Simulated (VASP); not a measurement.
# GaN (Pmm2) in VASP: further runs

Runs on GaN. Level: PBE. Tasks: single point.

Everything below comes from runs of VASP 6.6.1. Logs are shortened: lines on timing, memory, paths and dates and some standing lists are left out, and cuts for length are marked.

### Step 1. The cell of the first run

It takes space group Pmm2 (No. 25, orthorhombic). The conventional cell has a = 3.216 Å, b = 3.216 Å, c = 9.847 Å, α = 90.00°, β = 90.00°, γ = 90.00°. Ga (site symmetry mm2) has 4 N at 1.97 Å within 2.6 Å. Ga (site symmetry mm2) has 4 N at 1.97 Å within 2.6 Å. Ga (site symmetry mm2) has 4 N at 1.97 Å within 2.6 Å. Ga (site symmetry mm2) has 4 N at 1.97 to 2.48 Å within 2.6 Å. Within 2.6 Å of N (site symmetry mm2) lie 4 Ga at 1.97 Å. N (site symmetry mm2) has 4 Ga at 1.97 Å within 2.6 Å. N (site symmetry mm2) has 4 Ga at 1.97 Å within 2.6 Å. N (site symmetry mm2) has 4 Ga at 1.97 to 2.48 Å within 2.6 Å.

### Step 2. Single point, PBE

Input file INCAR:

```
ALGO = Normal ; EDIFF = 1E-6
ENCUT = 520 ; GGA = PE
ISIF = 2 ; ISMEAR = 0
LASPH = T ; LCHARG = T
LELF = T ; LREAL = F
LVHAR = T ; LWAVE = F
NBANDS = 46 ; NELM = 80
PREC = Accurate ; SIGMA = 0.05
```

Input file KPOINTS:

```
k-points
0
Gamma
  8 8 3
```

Input file POSCAR:

```
GaN
1.0
   -2.2742384928     -2.2742384928      0.0000000000
    2.2742384928     -2.2742384928      0.0000000000
    0.0000000000      0.0000000000      9.8469539710
Ga N
4 4
Direct
    0.5000000000      0.5000000000      0.1732189340
    0.0000000000      0.0000000000      0.4041775126
    0.5000000000      0.5000000000      0.6351360912
    0.0000000000      0.0000000000      0.8660946698
    0.5000000000      0.0000000000      0.2886982233
    0.0000000000      0.5000000000      0.5196568019
    0.5000000000      0.0000000000      0.7506153805
    0.0000000000      0.5000000000      0.0577396447
```

Potentials or basis: VASP PAW PBE potentials, release 64 (Ga_d, N).

Started as:

```console
> cat potpaw_PBE.64/Ga_d/POTCAR potpaw_PBE.64/N/POTCAR > POTCAR
> mpirun -np 1 vasp_std > vasp.out
```

OUTCAR:

```text
EDIFF = 1E-6
   ENCUT = 520
   GGA = PE
   ISIF = 2
   ISMEAR = 0
   LASPH = T
   LREAL = F
   NELM = 80
   PREC = Accurate

 ion  position               nearest neighbor table
   1  0.500  0.500  0.173-   8 1.97   8 1.97   5 1.97   5 1.97
   2  0.000  0.000  0.404-   5 1.97   6 1.97   6 1.97   5 1.97
   3  0.500  0.500  0.635-   7 1.97   7 1.97   6 1.97   6 1.97
   4  0.000  0.000  0.866-   7 1.97   7 1.97
   5  0.500  0.000  0.289-   2 1.97   2 1.97   1 1.97   1 1.97
   6  0.000  0.500  0.520-   2 1.97   2 1.97   3 1.97   3 1.97
   7  0.500  0.000  0.751-   3 1.97   4 1.97   3 1.97   4 1.97
   8  0.000  0.500  0.058-   1 1.97   1 1.97

  LATTYP: Found a simple tetragonal cell.
 ALAT       =     3.2162589206
 C/A-ratio  =     3.0616173057

  Lattice vectors:

 A1 = (  -2.2742384928,  -2.2742384928,   0.0000000000)
 A2 = (   2.2742384928,  -2.2742384928,   0.0000000000)
 A3 = (   0.0000000000,   0.0000000000,   9.8469539710)

Analysis of symmetry for initial positions (statically):
=====================================================================
 Subroutine PRICEL returns:
 Original cell was already a primitive cell.

 Routine SETGRP: Setting up the symmetry group for a
 simple tetragonal supercell.

 Subroutine GETGRP returns: Found  4 space group operations
 (whereof  4 operations were pure point group operations)
 out of a pool of 16 trial point group operations.

The static configuration has the point symmetry C_2v.

Analysis of symmetry for dynamics (positions and initial velocities):
=====================================================================
 Subroutine PRICEL returns:
 Original cell was already a primitive cell.

 Routine SETGRP: Setting up the symmetry group for a
 simple tetragonal supercell.

 Subroutine GETGRP returns: Found  4 space group operations
 (whereof  4 operations were pure point group operations)
 out of a pool of 16 trial point group operations.

The dynamic configuration has the point symmetry C_2v.

 Subroutine INISYM returns: Found  4 space group operations
 (whereof  4 operations are pure point group operations),
 and found     1 'primitive' translations

----------------------------------------------------------------------------------------

                                     Primitive cell

  volume of cell :     101.8601

  direct lattice vectors                    reciprocal lattice vectors
    -2.274238493 -2.274238493  0.000000000    -0.219853811 -0.219853811  0.000000000
     2.274238493 -2.274238493  0.000000000     0.219853811 -0.219853811  0.000000000
     0.000000000  0.000000000  9.846953971     0.000000000  0.000000000  0.101554247

  length of vectors
     3.216258921  3.216258921  9.846953971     0.310920241  0.310920241  0.101554247

  position of ions in fractional coordinates (direct lattice)
     0.500000000  0.500000000  0.173218934
     0.000000000  0.000000000  0.404177513
     0.500000000  0.500000000  0.635136091
     0.000000000  0.000000000  0.866094670
     0.500000000  0.000000000  0.288698223
     0.000000000  0.500000000  0.519656802
     0.500000000  0.000000000  0.750615381
     0.000000000  0.500000000  0.057739645

  ion indices of the primitive-cell ions
   primitive index   ion index
                 1           1
                 2           2
                 3           3
                 4           4
                 5           5
                 6           6
                 7           7
                 8           8

----------------------------------------------------------------------------------------

 KPOINTS: k-points

Automatic generation of k-mesh.
 Grid dimensions read from file:
 generate k-points for:    8    8    3

 Generating k-lattice:

  Cartesian coordinates                     Fractional coordinates (reciprocal lattice)
    -0.027481726 -0.027481726  0.000000000     0.125000000  0.000000000  0.000000000
     0.027481726 -0.027481726  0.000000000     0.000000000  0.125000000  0.000000000
     0.000000000  0.000000000  0.033851416     0.000000000  0.000000000  0.333333333

  Length of vectors
     0.038865030  0.038865030  0.033851416

  Shift w.r.t. Gamma in fractional coordinates (k-lattice)
     0.000000000  0.000000000  0.000000000

 Subroutine IBZKPT returns following result:
 ===========================================

 Found     50 irreducible k-points:

 Following reciprocal coordinates:
            Coordinates               Weight
  0.000000  0.000000  0.000000      1.000000
  0.125000  0.000000  0.000000      2.000000
  0.000000  0.125000  0.000000      2.000000
  0.250000  0.000000  0.000000      2.000000
  0.000000  0.250000  0.000000      2.000000
  0.375000  0.000000  0.000000      2.000000
[... 16 lines left out ...]
  0.500000  0.375000  0.000000      2.000000
 -0.375000  0.500000  0.000000      2.000000
 [... further k-points ...]
[... 43 lines left out ...]
   GGA     = PE    functional components
   LHFCALC =     F    Hartree Fock is set to
   AEXX    =    0.0000 exact exchange contribution
   IVDW    =     0    specifies the selected vdW correction
   LEPSILON=     F    determine dielectric tensor
   LRPA    =     F    only Hartree local field effects (RPA)
 non-spin polarized calculation
 Gauss-broadening in eV      SIGMA  =   0.05
  energy-cutoff  :      520.00
  volume of cell :      101.86
 maximum number of plane-waves:      2776
   NGX = 11   NGY = 11   NGZ = 37

 number of electron      72.0000042 magnetization

 Free energy of the ion-electron system (eV)
  ---------------------------------------------------
  ext. energy  EPLUGINS =         0.00000000
  ---------------------------------------------------
  free energy    TOTEN  =       -46.49926478 eV

  energy without entropy =      -46.49787847  energy(sigma->0) =      -46.49857162

 E-fermi :   5.7408     XC(G=0): -11.1022

 val. band max:        5.7247668700   @ k =   0.0000   0.0000   0.3333
 cond. band min:       5.7431620244   @ k =   0.5000   0.0000   0.3333
 fundamental gap:      0.0183951544
 Fermi energy:         5.7407583105

 k-point     1 :       0.0000    0.0000    0.0000
  band No.  band energies     occupation
      1     -11.8827      2.00000
      2     -11.2421      2.00000
      3     -10.5995      2.00000
      4      -9.9009      2.00000
      5      -9.8467      2.00000
      6      -9.8216      2.00000
[... 38 lines left out ...]
     45      13.3034      0.00000
     46      13.7462      0.00000

 k-point     2 :       0.1250    0.0000    0.0000
  band No.  band energies     occupation
      1     -11.8131      2.00000
      2     -11.2057      2.00000
      3     -10.5694      2.00000
      4      -9.9206      2.00000
      5      -9.8222      2.00000
      6      -9.8168      2.00000
[... 38 lines left out ...]
     45      13.0895      0.00000
     46      13.5561      0.00000

 k-point     3 :       0.0000    0.1250    0.0000
  band No.  band energies     occupation
      1     -11.8117      2.00000
      2     -11.2041      2.00000
      3     -10.5690      2.00000
      4      -9.8910      2.00000
      5      -9.8441      2.00000
      6      -9.8151      2.00000
[... 38 lines left out ...]
     45      13.6098      0.00000
     46      13.9314      0.00000

 k-point     4 :       0.2500    0.0000    0.0000
  band No.  band energies     occupation
      1     -11.6608      2.00000
      2     -11.1250      2.00000
      3     -10.5036      2.00000
      4      -9.9294      2.00000
      5      -9.8299      2.00000
      6      -9.7974      2.00000
[... 920 lines left out ...]
     45      12.3629      0.00000
     46      13.2885      0.00000

 k-point    23 :       0.5000    0.3750    0.0000
  band No.  band energies     occupation
      1     -11.3555      2.00000
      2     -10.8983      2.00000
      3     -10.2923      2.00000
      4      -9.8842      2.00000
      5      -9.8474      2.00000
      6      -9.8374      2.00000
[... 38 lines left out ...]
     45      12.4405      0.00000
     46      13.1365      0.00000

 k-point    24 :      -0.3750    0.5000    0.0000
  band No.  band energies     occupation
      1     -11.3546      2.00000
      2     -10.8879      2.00000
      3     -10.2800      2.00000
      4      -9.8813      2.00000
      5      -9.8624      2.00000
      6      -9.8328      2.00000
[... 38 lines left out ...]
     45      12.5685      0.00000
     46      13.2686      0.00000

 [... further k-points ...]

------------------------ aborting loop because EDIFF is reached ----------------------------------------

  FORCE on cell =-STRESS in cart. coord.  units (eV):
  Direction    XX          YY          ZZ          XY          YZ          ZX
  --------------------------------------------------------------------------------------
  -------------------------------------------------------------------------------------
  Total       -0.4454309     -0.4454309     -8.7210652     -0.4314240      0.0000000      0.0000000
  in kB       -7.0062720     -7.0062720   -137.1753891     -6.7859556      0.0000000      0.0000000
  external PRESSURE =     -50.3959777 kB  Pullay stress =       0.0000000 kB

 VOLUME and BASIS-vectors are now :
 -----------------------------------------------------------------------------
  energy-cutoff  :      520.00
  volume of cell :      101.86
      direct lattice vectors                 reciprocal lattice vectors
    -2.274238493 -2.274238493  0.000000000    -0.219853811 -0.219853811  0.000000000
     2.274238493 -2.274238493  0.000000000     0.219853811 -0.219853811  0.000000000
     0.000000000  0.000000000  9.846953971     0.000000000  0.000000000  0.101554247

 POSITION                                       TOTAL-FORCE (eV/Angst)
 -----------------------------------------------------------------------------------
      0.00000     -2.27424      1.70568        -0.000000     -0.000000     -1.876647
      0.00000      0.00000      3.97992        -0.000000     -0.000000     -0.645629
      0.00000     -2.27424      6.25416         0.000000      0.000000     -0.727466
      0.00000      0.00000      8.52839        -0.000000     -0.000000      3.827139
     -1.13712     -1.13712      2.84280        -0.000000     -0.000000      0.734228
      1.13712     -1.13712      5.11704        -0.000000     -0.000000      0.684193
     -1.13712     -1.13712      7.39128        -0.000000     -0.000000      0.600154
      1.13712     -1.13712      0.56856        -0.000000     -0.000000     -2.595972
 -----------------------------------------------------------------------------------
    total drift:                               -0.000000     -0.000000     -0.001882

  FREE ENERGIE OF THE ION-ELECTRON SYSTEM (eV)
  ---------------------------------------------------
  free  energy   TOTEN  =       -46.4992647804 eV

  energy  without entropy=      -46.4978784683  energy(sigma->0) =      -46.49857162
```

Run time: 2.2 min. Hardware: 1 thread of Intel Xeon 6975P-C (Granite Rapids), shared host; peak memory 0.31 GiB.

What came out:

- Free energy: -46.4993 eV
- Pressure: -5.0 GPa
- Largest force: 3.827 eV/Å
- Band gap on the k mesh: zero (band 36 reaches 5.74 eV, above the bottom of band 37 at 5.51 eV)

Forces in eV/Å, atoms in the order of the input:
```
Ga   0.000  0.000 -1.877
Ga   0.000  0.000 -0.646
Ga   0.000  0.000 -0.727
Ga   0.000  0.000  3.827
N    0.000  0.000  0.734
N    0.000  0.000  0.684
N    0.000  0.000  0.600
N    0.000  0.000 -2.596
```

Stress tensor (GPa, compression positive):
```
 -0.70  -0.68   0.00
 -0.68  -0.70   0.00
  0.00   0.00 -13.72
```

Caveat: forces of over 1 eV/Å act on the atoms, so gaps and moduli don't describe the material at rest.

### Step 3. Single point, PBE

This run uses another cell than the first one, of 13.06 Å³/atom, 1.025 times its volume.

Input file INCAR:

```
SYSTEM = GaN
ALGO = Normal
EDIFF = 1E-7
ENCUT = 520
GGA = PE
ISIF = 2
ISMEAR = 0
LASPH = .True.
LCHARG = .False.
LREAL = .False.
LWAVE = .False.
NBANDS = 46
NELM = 80
PREC = Accurate
SIGMA = 0.05
```

Input file KPOINTS:

```
k-points
0
Gamma
  8 8 3
  0 0 0
```

Input file POSCAR:

```
GaN
1.0
   -2.2742384928     -2.2742384928      0.0000000000
    2.2742384928     -2.2742384928      0.0000000000
    0.0000000000      0.0000000000     10.0969539710
Ga N
4 4
Direct
    0.5000000000      0.5000000000      0.1689300431
    0.0000000000      0.0000000000      0.3941701006
    0.5000000000      0.5000000000      0.6194101581
    0.0000000000      0.0000000000      0.8446502155
    0.5000000000      0.0000000000      0.2815500718
    0.0000000000      0.5000000000      0.5067901293
    0.5000000000      0.0000000000      0.7320301868
    0.0000000000      0.5000000000      0.0563100144
```

Potentials or basis: VASP PAW PBE potentials, release 64 (Ga_d, N).

Started as:

```console
> cat potpaw_PBE.64/Ga_d/POTCAR potpaw_PBE.64/N/POTCAR > POTCAR
> mpirun -np 1 vasp_std > vasp.out
```

It took 2.6 min on 1 thread of Intel Xeon 6975P-C (Granite Rapids), shared host; peak memory 0.31 GiB.

The run converged. Its results:

```
Free energy            : -45.5599 eV
Pressure               : -4.2 GPa
Largest force          : 3.188 eV/Å
Band gap on the k mesh : zero (band 36 reaches 5.67 eV, above the bottom of band 37 at 5.28 eV)
```

Forces in eV/Å, atoms in the order of the input:
```
Ga   0.000  0.000 -1.949
Ga   0.000  0.000 -0.694
Ga   0.000  0.000 -0.798
Ga   0.000  0.000  3.188
N    0.000  0.000  0.778
N    0.000  0.000  0.720
N    0.000  0.000  0.720
N    0.000  0.000 -1.965
```

Stress tensor (GPa, compression positive):
```
  0.12  -0.62   0.00
 -0.62   0.12   0.00
  0.00   0.00 -12.76
```

Levels at points of the mesh, in eV from the Fermi level:
```tsv
k point	band 33	band 34	band 35	band 36	band 37	band 38	band 39	band 40
(0.00, 0.00, 0.00)	-2.26	-1.81	-1.18	-0.98	-0.10	1.55	2.40	2.66
(0.50, 0.00, 0.00)	-2.59	-2.58	-2.17	0.15	0.42	2.16	3.70	4.54
(0.00, 0.50, 0.00)	-2.25	-2.03	-2.02	-1.10	0.57	0.93	3.62	4.21
(0.50, 0.50, 0.00)	-4.16	-3.55	-2.80	-2.30	-0.24	1.49	2.28	3.78
```

Caveat: forces of over 1 eV/Å act on the atoms, so gaps and moduli don't describe the material at rest.

### Step 4. Single point, PBE

This run uses another cell than the first one, of 13.70 Å³/atom, 1.076 times its volume.

Input file INCAR:

```
ALGO = Normal
EDIFF = 1E-7
ENCUT = 520
GGA = PE
ISIF = 2
ISMEAR = 0
LASPH = True
LCHARG = False
LREAL = False
LWAVE = False
NBANDS = 46
NELM = 80
PREC = Accurate
SIGMA = 0.05
```

Input file KPOINTS:

```
k-points
0
Gamma
  8 8 3
```

Input file POSCAR:

```
GaN
1.0
   -2.2742384928     -2.2742384928      0.0000000000
    2.2742384928     -2.2742384928      0.0000000000
    0.0000000000      0.0000000000     10.5969539710
Ga N
4 4
Direct
    0.5000000000      0.5000000000      0.1609593544
    0.0000000000      0.0000000000      0.3755718269
    0.5000000000      0.5000000000      0.5901842994
    0.0000000000      0.0000000000      0.8047967719
    0.5000000000      0.0000000000      0.2682655906
    0.0000000000      0.5000000000      0.4828780631
    0.5000000000      0.0000000000      0.6974905356
    0.0000000000      0.5000000000      0.0536531181
```

Started as:

```console
> cat potpaw_PBE.64/Ga_d/POTCAR potpaw_PBE.64/N/POTCAR > POTCAR
> mpirun -np 1 vasp_std > vasp.out
```

Run time: 2.5 min. Hardware: 1 thread of Intel Xeon 6975P-C (Granite Rapids), shared host; peak memory 0.32 GiB.

It converged, with:

```yaml
Free_energy: -44.2742 eV
Pressure: -2.4 GPa
Largest_force: 1.857 eV/Å
Band_gap_on_the_k_mesh: zero (band 36 reaches 4.70 eV, above the bottom of band 37 at 4.31 eV)
```

Forces on the atoms (eV/Å):
```
Ga   0.000  0.000 -1.857
Ga   0.000  0.000 -0.699
Ga   0.000  0.000 -0.748
Ga   0.000  0.000  1.735
N    0.000  0.000  0.856
N    0.000  0.000  0.691
N    0.000  0.000  0.461
N    0.000  0.000 -0.439
```

Stress tensor (GPa, compression positive):
```
 0.11  0.44  0.00
 0.44  0.11  0.00
 0.00  0.00 -7.45
```

Levels at points of the mesh, in eV from the Fermi level:
| k point | band 34 | band 35 | band 36 | band 37 | band 38 | band 39 |
| --- | --- | --- | --- | --- | --- | --- |
| (0.00, 0.00, 0.00) | -1.35 | -1.13 | -0.56 | 0.30 | 1.96 | 2.41 |
| (0.50, 0.00, 0.00) | -1.88 | -1.75 | -0.15 | 0.54 | 2.51 | 4.08 |
| (0.00, 0.50, 0.00) | -1.37 | -1.22 | -0.70 | 0.25 | 0.58 | 3.98 |
| (0.50, 0.50, 0.00) | -3.09 | -1.82 | -1.42 | -0.28 | 1.03 | 2.80 |

Caveat: forces of over 1 eV/Å act on the atoms, so gaps and moduli don't describe the material at rest.

### Step 5. Single point, PBE

This run uses another cell than the first one, of 14.35 Å³/atom, 1.127 times its volume.

Input file INCAR:

```
  PREC = Accurate
  ENCUT = 520
  EDIFF = 1E-6
  ISMEAR = 0
  SIGMA = 0.05
  LREAL = False
  LASPH = True
  NELM = 100
  ALGO = Normal
  ISIF = 2
  LWAVE = False
  LCHARG = False
  GGA = PE
  NBANDS = 46
```

Input file KPOINTS:

```
Automatic mesh
0
Gamma
  8 8 3
```

Input file POSCAR:

```
GaN
1.0
   -2.2742384928     -2.2742384928      0.0000000000
    2.2742384928     -2.2742384928      0.0000000000
    0.0000000000      0.0000000000     11.0969539710
Ga N
4 4
Direct
    0.5000000000      0.5000000000      0.1537069428
    0.0000000000      0.0000000000      0.3586495333
    0.5000000000      0.5000000000      0.5635921237
    0.0000000000      0.0000000000      0.7685347141
    0.5000000000      0.0000000000      0.2561782380
    0.0000000000      0.5000000000      0.4611208285
    0.5000000000      0.0000000000      0.6660634189
    0.0000000000      0.5000000000      0.0512356476
```

Started as:

```console
> cat potpaw_PBE.64/Ga_d/POTCAR potpaw_PBE.64/N/POTCAR > POTCAR
> mpirun -np 1 vasp_std > vasp.out
```

It took 2.6 min on 1 thread of Intel Xeon 6975P-C (Granite Rapids), shared host; peak memory 0.33 GiB.

Results (log left out):

```yaml
Free_energy: -43.6849 eV
Pressure: -1.5 GPa
Largest_force: 1.846 eV/Å
Band_gap_on_the_k_mesh: zero (band 36 reaches 3.83 eV, above the bottom of band 37 at 3.66 eV)
```

Forces on the atoms (eV/Å):
```
Ga   0.000  0.000 -1.846
Ga   0.000  0.000 -0.710
Ga   0.000  0.000 -0.720
Ga   0.000  0.000  1.060
N    0.000  0.000  0.908
N    0.000  0.000  0.664
N    0.000  0.000  0.172
N    0.000  0.000  0.471
```

Stress tensor (GPa, compression positive):
```
-0.30  0.89  0.00
 0.89 -0.30  0.00
 0.00  0.00 -3.79
```

Levels at points of the mesh, in eV from the Fermi level:
```csv
k point,band 34,band 35,band 36,band 37,band 38,band 39
"(0.00, 0.00, 0.00)",-1.09,-0.78,-0.18,0.64,2.27,2.47
"(0.50, 0.00, 0.00)",-1.40,-1.18,-0.35,0.87,2.87,4.41
"(0.00, 0.50, 0.00)",-0.88,-0.54,-0.31,0.32,0.55,4.30
"(0.50, 0.50, 0.00)",-2.70,-1.12,-0.85,-0.11,1.09,3.21
```

Caveat: forces of over 1 eV/Å act on the atoms, so gaps and moduli don't describe the material at rest.

### Step 6. Overview

```tsv
cell	gap on the mesh (eV)	pressure (GPa)	largest force (eV/Å)
a = 3.216, b = 3.216, c = 9.847 Å, 8 atoms	none	-5.0	3.83
a = 3.216, b = 3.216, c = 10.097 Å, 8 atoms	none	-4.2	3.19
a = 3.216, b = 3.216, c = 10.597 Å, 8 atoms	none	-2.4	1.86
a = 3.216, b = 3.216, c = 11.097 Å, 8 atoms	none	-1.5	1.85
```

Alike in all rows: task single point; level PBE; potentials or basis VASP PAW PBE potentials, release 64 (Ga_d, N); no spin polarisation; k mesh 8 × 8 × 3; cutoff (eV) 520; smearing gaussian 0.05 eV.

Caveats: forces of over 1 eV/Å act on the atoms, so gaps and moduli don't describe the material at rest.

Absolute energies hang on the potentials; compare differences alone.
